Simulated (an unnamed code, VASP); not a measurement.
One calculation of Sn, two programs

```
Sn
1.0
     3.32640    0.00000    0.00000
    -1.66320    2.88074    0.00000
     0.00000    0.00000   10.99786
Sn
4
Direct
  0.00000 0.00000 0.00000
  0.00000 0.00000 0.50000
  0.33333 0.66667 0.25000
  0.66667 0.33333 0.75000
```

Alike in both runs: task single point; functional PBEsol; k mesh 12 × 12 × 4; occupations fermi-dirac, width 0.1 eV; no spin polarisation.

```csv
,VASP,unnamed code
version,VASP 6.6.1,unnamed code
potentials or method,"VASP PAW PBE potentials, release 64 (Sn_d)","plane waves (420 eV) with PAW, scalar-relativistic"
plane-wave cutoff (eV),520,420
valence electrons in the cell,56,56
```

```tsv
	VASP	unnamed code	unnamed code less VASP
pressure (GPa)	0.1	0.2	+0.08
traceless stress, the component that is largest in VASP (GPa)	-0.19	-0.19	0.000
```

VASP's potentials were made for PBE, not for PBEsol, and the unnamed code warns of the same on its side.
